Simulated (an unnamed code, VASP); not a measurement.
# One calculation of ZrB2, two programs

```xyz
3
Lattice="3.1650 -0.0316 -0.0316 -1.6099 2.7568 -0.0116 -0.0352 -0.0352 3.5200" Properties=species:S:1:pos:R:3 pbc="T T T"
Zr    0.0000    0.0000    0.0000
B    -0.0359    1.8097    1.7417
B     1.5558    0.8802    1.7350
```

Change from the starting cell: equal xy, yz and zx shear strains of -2 %.

Alike in both runs: task electric field gradients; functional LDA; k mesh 13 × 13 × 10; occupations fermi-dirac, width 0.03 eV; no spin polarisation.

|  | VASP | unnamed code |
| --- | --- | --- |
| version | VASP 6.6.1 | unnamed code |
| potentials or method | VASP PAW LDA potentials, release 64 (Zr_sv, B), cutoff 520 eV | all-electron PAW with datasets made for the crystal, scalar-relativistic |

```tsv
	VASP	unnamed code	unnamed code less VASP
pressure (GPa)	-6.5	-6.9	-0.46
traceless stress, the component that is largest in VASP (GPa)	5.24	5.23	-0.004
rms of the force components (eV/Å)	0.022	0.022	-0.0002
size of Vzz on the site where it differs most (V/Å²)	55.0	57.5	+2.47
```

LDA's correlation is that of Perdew and Zunger in VASP and of Perdew and Wang (1992) in the unnamed code. Atom by atom the forces differ by 0.000 eV/Å (rms over components). The unnamed code ran all-electron here, and VASP with PAW potentials.

How long it took:

|  | VASP | unnamed code |
| --- | --- | --- |
| wall time | not given | 70 s |
| run on | 1 core | 1 thread |
| processor | Intel Xeon Platinum 8259CL (Skylake/Cascade Lake) | Arm Neoverse V2 |
| launch command | `mpirun -np 1 vasp_std > vasp.out` | `dft run input.yaml --threads 1 --pin off --max-ram 4096MiB --backend cpu --events-out ev --progress --plain --runs-dir out` |

Each time is that of a single run on a host shared with other jobs, which can slow it. A run may also have computed things that aren't shown. The unnamed code was a development build. These times show the scale of the cost.
